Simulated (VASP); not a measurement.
# InP (I-4m2) in VASP: notebook, part 2 of 2

VASP 6.6.1. Earlier steps stand in the parts before.

### Step 4. Single point, PBE (strained cell)

The input, INCAR:

```
SYSTEM = InP
PREC = Accurate ; ENCUT = 500
EDIFF = 1E-6 ; ISMEAR = 0
SIGMA = 0.02 ; LREAL = .FALSE.
LASPH = .TRUE. ; NELM = 120
ALGO = Normal ; ISIF = 2
LWAVE = .FALSE. ; LCHARG = .FALSE.
GGA = PE ; NBANDS = 16
GGA_COMPAT = .FALSE.
```

The input, KPOINTS:

```
regular mesh
0
G
  10 10 10
  0 0 0
```

The input, POSCAR:

```
InP
1.0
    0.0000000000      2.9497573434      2.9974301893
    2.9497573434      0.0000000000      2.9974301893
    2.9497573434      2.9497573434      0.0000000000
In P
1 1
Direct
    0.0000000000      0.0000000000      0.0000000000
    0.2500000000      0.2500000000      0.2500000000
```

Potentials or basis: VASP PAW PBE potentials, release 64 (In_d, P).

Run with:

```console
$ cat potpaw_PBE.64/In_d/POTCAR potpaw_PBE.64/P/POTCAR > POTCAR
$ mpirun -np 1 vasp_std > vasp.out
```

OUTCAR:

```text
SYSTEM = InP
   PREC = Accurate
   ENCUT = 500
   EDIFF = 1E-6
   ISMEAR = 0
   LREAL = .FALSE.
   LASPH = .TRUE.
   NELM = 120
   ISIF = 2
   GGA = PE

 ion  position               nearest neighbor table
   1  0.000  0.000  0.000-   2 2.57   2 2.57   2 2.57   2 2.57
   2  0.250  0.250  0.250-   1 2.57   1 2.57   1 2.57   1 2.57

  LATTYP: Found a body centered tetragonal cell.
 ALAT       =     4.1715868407
 C/A-ratio  =     1.4370695391

  Lattice vectors:

 A1 = (  -2.9497573434,   0.0000000000,   2.9974301893)
 A2 = (   2.9497573434,   0.0000000000,   2.9974301893)
 A3 = (   0.0000000000,   2.9497573434,  -2.9974301893)

Analysis of symmetry for initial positions (statically):
=====================================================================
 Subroutine PRICEL returns:
 Original cell was already a primitive cell.

 Routine SETGRP: Setting up the symmetry group for a
 body centered tetragonal supercell.

 Subroutine GETGRP returns: Found  8 space group operations
 (whereof  8 operations were pure point group operations)
 out of a pool of 16 trial point group operations.

The static configuration has the point symmetry D_2d.

Analysis of symmetry for dynamics (positions and initial velocities):
=====================================================================
 Subroutine PRICEL returns:
 Original cell was already a primitive cell.

 Routine SETGRP: Setting up the symmetry group for a
 body centered tetragonal supercell.

 Subroutine GETGRP returns: Found  8 space group operations
 (whereof  8 operations were pure point group operations)
 out of a pool of 16 trial point group operations.

The dynamic configuration has the point symmetry D_2d.

 Subroutine INISYM returns: Found  8 space group operations
 (whereof  8 operations are pure point group operations),
 and found     1 'primitive' translations

----------------------------------------------------------------------------------------

                                     Primitive cell

  volume of cell :      52.1617

[... 109 lines left out ...]
  volume/ion in A,a.u.               =      26.08       176.00
  Fermi-wavevector in a.u.,A,eV,Ry     =   1.148282  2.169938 17.939974  1.318551
  Thomas-Fermi vector in A             =   2.284957
   LORBIT       =      0    0 simple, 1 ext, 2 COOP (PROOUT), +10 PAW based schemes
   GGA     = PE    functional components
   LHFCALC =     F    Hartree Fock is set to
   AEXX    =    0.0000 exact exchange contribution
   IVDW    =     0    specifies the selected vdW correction
   LEPSILON=     F    determine dielectric tensor
   LRPA    =     F    only Hartree local field effects (RPA)
 non-spin polarized calculation
 Gauss-broadening in eV      SIGMA  =   0.02
  energy-cutoff  :      500.00
  volume of cell :       52.16
 maximum number of plane-waves:      1355
   NGX = 15   NGY = 15   NGZ = 15

 number of electron      17.9999998 magnetization

 Free energy of the ion-electron system (eV)
  ---------------------------------------------------
  ext. energy  EPLUGINS =         0.00000000
  ---------------------------------------------------
  free energy    TOTEN  =        -8.40487274 eV

  energy without entropy =       -8.40487274  energy(sigma->0) =       -8.40487274

 E-fermi :   4.9776     XC(G=0):  -9.1265

 val. band max:        4.8298725724   @ k =   0.0000   0.0000   0.0000
 cond. band min:       5.3210755588   @ k =   0.0000   0.0000   0.0000
 fundamental gap:      0.4912029863
 Fermi energy:         4.9775755803

 k-point     1 :       0.0000    0.0000    0.0000
  band No.  band energies     occupation
      1      -9.3180      2.00000
      2      -9.3110      2.00000
      3      -9.3110      2.00000
      4      -9.1797      2.00000
      5      -9.1772      2.00000
      6      -6.4732      2.00000
[... 433 lines left out ...]
      3      -9.2417      2.00000
      4      -9.2051      2.00000
      5      -9.1577      2.00000
      6      -4.9252      2.00000
[... 8 lines left out ...]
     15      15.4014      0.00000
     16      17.3125      0.00000

 [... further k-points ...]

------------------------ aborting loop because EDIFF is reached ----------------------------------------

  FORCE on cell =-STRESS in cart. coord.  units (eV):
  Direction    XX          YY          ZZ          XY          YZ          ZX
  --------------------------------------------------------------------------------------
  -------------------------------------------------------------------------------------
  Total        0.3419742      0.3419742      0.1214468      0.0000000      0.0000000      0.0000000
  in kB       10.5039418     10.5039418      3.7303117      0.0000000      0.0000000      0.0000000
  external PRESSURE =       8.2460651 kB  Pullay stress =       0.0000000 kB

 VOLUME and BASIS-vectors are now :
 -----------------------------------------------------------------------------
  energy-cutoff  :      500.00
  volume of cell :       52.16
      direct lattice vectors                 reciprocal lattice vectors
     0.000000000  2.949757343  2.997430189    -0.169505468  0.169505468  0.166809556
     2.949757343  0.000000000  2.997430189     0.169505468 -0.169505468  0.166809556
     2.949757343  2.949757343  0.000000000     0.169505468  0.169505468 -0.166809556

 POSITION                                       TOTAL-FORCE (eV/Angst)
 -----------------------------------------------------------------------------------
      0.00000      0.00000      0.00000        -0.000000      0.000000     -0.000000
      1.47488      1.47488      1.49872         0.000000      0.000000      0.000000
 -----------------------------------------------------------------------------------
    total drift:                               -0.000000     -0.000000      0.000007

  FREE ENERGIE OF THE ION-ELECTRON SYSTEM (eV)
  ---------------------------------------------------
  free  energy   TOTEN  =        -8.4048727413 eV

  energy  without entropy=       -8.4048727413  energy(sigma->0) =       -8.40487274
```

Run time: 39 s. Hardware: 1 thread of Intel Xeon 8481C, shared host; peak memory 0.23 GiB.

Results:

| Item | Value |
| --- | --- |
| Free energy | -8.4049 eV |
| Pressure | 0.8 GPa |
| Band gap on the k mesh | 0.49 eV |

Stress tensor (GPa, compression positive):
```
1.05 0.00 0.00
0.00 1.05 0.00
0.00 0.00 0.37
```

Caveat: the cell differs from its parent crystal (strained cell); semilocal functionals underestimate gaps, and a narrow one can read as zero; spin-orbit coupling is left out, which moves the levels of the heavy elements.

### Step 5. The runs side by side

```tsv
cell	gap on the mesh (eV)	pressure (GPa)
a = 4.211, b = 4.211, c = 4.172 Å, angles 60.3, 60.3, 59.4°, 2 atoms	0.47	0.6
a = 4.215, b = 4.215, c = 4.172 Å, angles 60.3, 60.3, 59.3°, 2 atoms	0.46	0.5
a = 4.205, b = 4.205, c = 4.172 Å, angles 60.3, 60.3, 59.5°, 2 atoms	0.49	0.8
```

Alike in all rows: task single point; level PBE; potentials or basis VASP PAW PBE potentials, release 64 (In_d, P); no spin polarisation; k mesh 10 × 10 × 10; cutoff (eV) 500; smearing gaussian 0.02 eV.

Caveats: semilocal functionals underestimate gaps, and a narrow one can read as zero; spin-orbit coupling is left out, which moves the levels of the heavy elements.

Total energies depend on the potentials used, so only differences within one code and one set of settings carry meaning.
